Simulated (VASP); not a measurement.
Set up this calculation in VASP 6.6.1, as the native input.

| Quantity | Value |
| --- | --- |
| Task | single point |
| Functional | PBE |
| Dispersion | D3(BJ) |
| Potentials or basis | VASP PAW PBE potentials, release 64 (Si, P) |
| Cutoff | 400 eV |
| k mesh | 2 × 2 × 2 |
| Occupations | fermi-dirac, width 0.05 eV |
| Spin | collinear spin |
| Starting moments | [0.0, 0.0, 0.0, 0.0, 0.0, 0.0, 0.0, 0.0, 0.0, 0.0, 0.0, 0.0, 0.0, 0.0, 0.0, 0.0, 1.0] μB |
| Dipole correction | no |
| Further INCAR settings | ALGO = Normal; EDIFF = 1e-06; NBANDS = 52 |

The structure of Si16P (a cell with a defect) lies in POSCAR:

```
Si16P
1.0
    0.0000000000      5.4300000000      5.4300000000
    5.4300000000      0.0000000000      5.4300000000
    5.4300000000      5.4300000000      0.0000000000
Si P
16 1
Direct
   -0.0330110497      0.0083885820      0.0042817680
    0.1224677716      0.1261325967      0.0942173112
    0.0471086556     -0.0130570902      0.4587476980
    0.1082412523      0.1131952118      0.6352025783
   -0.0385727440      0.5371731123      0.0006906077
    0.0773480663      0.6462799263      0.1336832413
   -0.0104419890      0.4805709024      0.5054327808
    0.0764917127      0.6448895028      0.6437108656
    0.4850000000     -0.0111694291      0.0093462247
    0.5982780847      0.0916850829      0.1585543278
    0.5116298343      0.0015009208      0.5403038674
    0.6418139963      0.1637661142      0.6170810313
    0.4607458564      0.4474493554      0.0145027624
    0.5856813996      0.6304327808      0.0829373849
    0.4427348066      0.4978176796      0.4509852670
    0.3882412523      0.7312062615      0.6473020258
    0.6614364641      0.4379005525      0.6631307551
```

These files were run (other wordings do the same):

INCAR

```
PREC     = Accurate       # precision mode
ENCUT    = 400            # plane-wave cutoff, eV
EDIFF    = 1E-6           # SCF threshold, eV
ISMEAR   = -1             # smearing method
SIGMA    = 0.05           # smearing width, eV
LREAL    = False          # projectors in reciprocal space
LASPH    = True           # aspherical terms in the spheres
NELM     = 200            # most SCF steps
ALGO     = Normal         # electronic algorithm
ISIF     = 2              # what is computed and relaxed
LWAVE    = False          # write WAVECAR
LCHARG   = False          # write CHGCAR
ISPIN    = 2              # spin polarisation
MAGMOM   = 0 0 0 0 0 0 0 0 0 0 0 0 0 0 0 0 1 # initial moments
LORBIT   = 11             # projections on sites
GGA      = PE             # functional
IVDW     = 12             # dispersion correction
NBANDS   = 52             # bands
GGA_COMPAT= False
```

KPOINTS

```
regular mesh
0
Gamma
  2 2 2
```

Potentials or basis: VASP PAW PBE potentials, release 64 (Si, P).

The run is started by

```bash
$ cat potpaw_PBE.64/Si/POTCAR potpaw_PBE.64/P/POTCAR > POTCAR
$ mpirun -np 1 vasp_std > vasp.out
```

It gave:

The pressure is 1.7 GPa, the largest force is 2.454 eV/Å and the net moment is 0.00 μB per cell. The valence electrons inside the program's atomic spheres are Si 1.72, 1.69, 1.67, 1.70, 1.66, 1.64, 1.68, 1.65 (each value once); P 2.52 and the dispersion energy per atom is -0.335 eV.

Caveat: the k points lie up to 0.50 Å⁻¹ apart; the atoms stand as in a frame of molecular dynamics.

Wall time 7.6 min on 1 thread of Intel Xeon 8259CL, with other jobs on the host, peak memory 0.49 GiB.
